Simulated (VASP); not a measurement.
A run of VASP 6.6.1 is set up as follows.

INCAR

```
  PREC = Accurate
  ENCUT = 500
  EDIFF = 1E-7
  ISMEAR = -1
  SIGMA = 0.1
  LREAL = F
  LASPH = T
  NELM = 120
  ALGO = Normal
  ISIF = 3
  LWAVE = F
  LCHARG = F
  GGA = PS
  IBRION = 2
  NSW = 60
  EDIFFG = -0.005
  PSTRESS = 260.0
  GGA_COMPAT = F
  NELMIN = 4
```

The input KPOINTS:

```
regular mesh
0
Gamma
  17 17 17
```

POSCAR

```
Au
1.0
    0.0000000000      1.9685963366      1.9685963366
    1.9685963366      0.0000000000      1.9685963366
    1.9685963366      1.9685963366      0.0000000000
Au
1
Direct
    0.0000000000      0.0000000000      0.0000000000
```

Potentials or basis: VASP PAW PBE potentials, release 64 (Au).

The run is started by

```bash
$ cat potpaw_PBE.64/Au/POTCAR > POTCAR
$ mpirun -np 1 vasp_std > vasp.out
```

(1) Predict the space group after relaxing (to 0.1 Å).

(2) Estimate the band gap on the k mesh.

Results:

(1) Fm-3m (No. 225).

(2) zero (an odd number of electrons rules out a gap without spin polarisation).

Caveat: spin-orbit coupling is left out, which moves the levels of the heavy elements.

Timing: the PBEsol cell relaxation behind this took 27 s of wall time on one MPI rank of Intel Xeon (Emerald Rapids). The host was shared with other jobs.
